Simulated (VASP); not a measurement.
Crystal: GaN.

```
Ga N
1.0
     1.69499   -4.82487    0.00000
     1.69499    4.82487    0.00000
     0.00000    0.00000    3.50069
Ga N
2 2
Direct
  0.63176 0.36824 0.75000
  0.36824 0.63176 0.25000
  0.86129 0.13871 0.75000
  0.13871 0.86129 0.25000
```

The cell was generated, and may not be a known phase.

| Property | Result |
| --- | --- |
| Program | VASP 6.6.1 |
| Task | relaxation of cell and atoms |
| Functional | PBE |
| Potentials or basis | VASP PAW PBE potentials, release 64 (Ga_d, N_h) |
| Cutoff | 1330 eV |
| k mesh | 6 × 6 × 6 |
| Occupations | gaussian, width 0.1 eV |
| Spin | no spin polarisation |

At the start: pressure -25.7 GPa; volume 14.31 Å³/atom.

Question: Where does the relaxation end?

Answer: Over 21 steps the energy falls by 679.6 meV/atom and the volume is 12.56 Å³/atom (-12.3 %); space group Cmcm (No. 63, to 0.1 Å) before and after.

The path:
```csv
step,energy change (eV),largest force (eV/Å),pressure (GPa),volume (Å³)
1,0.0000,1.7094,-25.71,57.26
2,-2.0619,1.1382,10.14,40.19
3,-2.0920,0.8160,2.93,41.58
4,-2.4006,0.3390,10.51,40.24
5,-2.4001,0.3399,11.10,40.18
6,-2.5283,0.6256,-3.23,43.95
7,-2.5297,0.6062,-2.04,43.56
8,-2.5972,0.4178,-0.39,44.06
9,-2.6466,0.3542,2.77,44.78
10,-2.6495,0.3414,3.96,45.01
11,-2.6870,0.3347,0.25,46.85
12,-2.6943,0.3380,-1.86,48.13
13,-2.7092,0.1379,-0.40,48.50
14,-2.7124,0.0786,0.68,48.75
15,-2.7150,0.0338,0.13,49.24
16,-2.7151,0.0414,-0.01,49.39
17,-2.7166,0.0601,-0.07,49.67
18,-2.7170,0.0935,-0.12,49.94
19,-2.7177,0.0421,0.29,50.01
20,-2.7178,0.0201,0.48,50.04
21,-2.7184,0.0341,0.19,50.24
```

Final structure:
```
Ga N
1.0
     1.45408   -5.92219    0.00000
     1.45408    5.92219    0.00000
     0.00000    0.00000    2.91725
Ga N
2 2
Direct
  0.66165 0.33835 0.75000
  0.33835 0.66165 0.25000
  0.84472 0.15528 0.75000
  0.15528 0.84472 0.25000
```

Caveat: a cell axis changed by over 15 % at a fixed basis, so the end point is rough.

Run time: the PBE cell relaxation behind this (4 atoms in its input) took 38 min of wall time on one MPI rank of Intel Xeon 6975P-C (Granite Rapids). The command was `mpirun -np 1 vasp_std > vasp.out`. The host was shared, so the time is rough.
